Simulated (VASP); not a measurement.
Runs of VASP 6.6.1 on I. The structure is that of space group P6_3/mmc (No. 194), or close to it. The cells are those of the table. 

| task | cell | cutoff (eV) | gap on the mesh (eV) | pressure (GPa) |
| --- | --- | --- | --- | --- |
| single point | a = 3.177, b = 3.177, c = 5.869 Å, angles 90.0, 90.0, 120.0°, 2 atoms | 520 | none | (a) |
| single point | a = 3.012, b = 3.012, c = 5.123 Å, angles 90.0, 90.0, 120.0°, 2 atoms | 520 | none | 59.8 |
| single point | a = 3.388, b = 3.388, c = 8.181 Å, angles 90.0, 90.0, 120.0°, 2 atoms | 520 | none | 0.0 |
| relaxation of cell and atoms | relaxed to 40 GPa from a = 3.590, b = 3.590, c = 5.862 Å, angles 90.0, 90.0, 120.0°, 2 atoms | 600 | none | 39.9 |
| relaxation of cell and atoms | relaxed from a = 3.590, b = 3.590, c = 5.862 Å, angles 90.0, 90.0, 120.0°, 2 atoms | 600 | none | 0.0 |
| relaxation of cell and atoms | relaxed to 60 GPa from a = 3.590, b = 3.590, c = 5.862 Å, angles 90.0, 90.0, 120.0°, 2 atoms | 600 | none | 60.0 |
| single point | a = 3.078, b = 3.078, c = 5.394 Å, angles 90.0, 90.0, 120.0°, 2 atoms | 520 | none | 39.8 |
| relaxation of cell and atoms | relaxed to 20 GPa from a = 3.590, b = 3.590, c = 5.862 Å, angles 90.0, 90.0, 120.0°, 2 atoms | 600 | none | 20.0 |

Alike in all rows: level r2SCAN; potentials or basis VASP PAW PBE potentials, release 64 (I); no spin polarisation; k mesh 7 × 7 × 4; smearing fermi-dirac 0.05 eV.

Question: Estimate the missing entries.

Answer: (a) 19.9.

Caveats: the PAW data sets were made with another functional, which shifts forces and pressure a little; spin-orbit coupling is left out, which moves the levels of the heavy elements; the cell stands under pressure (at least some runs); the cell is relaxed towards a set pressure, so the run minimises the enthalpy, not the energy (at least some runs).

A k mesh can miss the band edges, and the runs leave out spin-orbit coupling on I.

A gap of «none» marks levels without a gap at the run's occupations.

Wall-clock times with 2 atoms in the input: r2SCAN single point (4 runs), 46 s to 2 min each; r2SCAN cell relaxation (4 runs), 19 to 38 min each. They ran on one MPI rank of Intel Xeon Platinum 8259CL (Skylake/Cascade Lake). Launch command: `mpirun -np 1 vasp_std > vasp.out`. This isn't a like-for-like benchmark. The hosts were shared with other jobs.
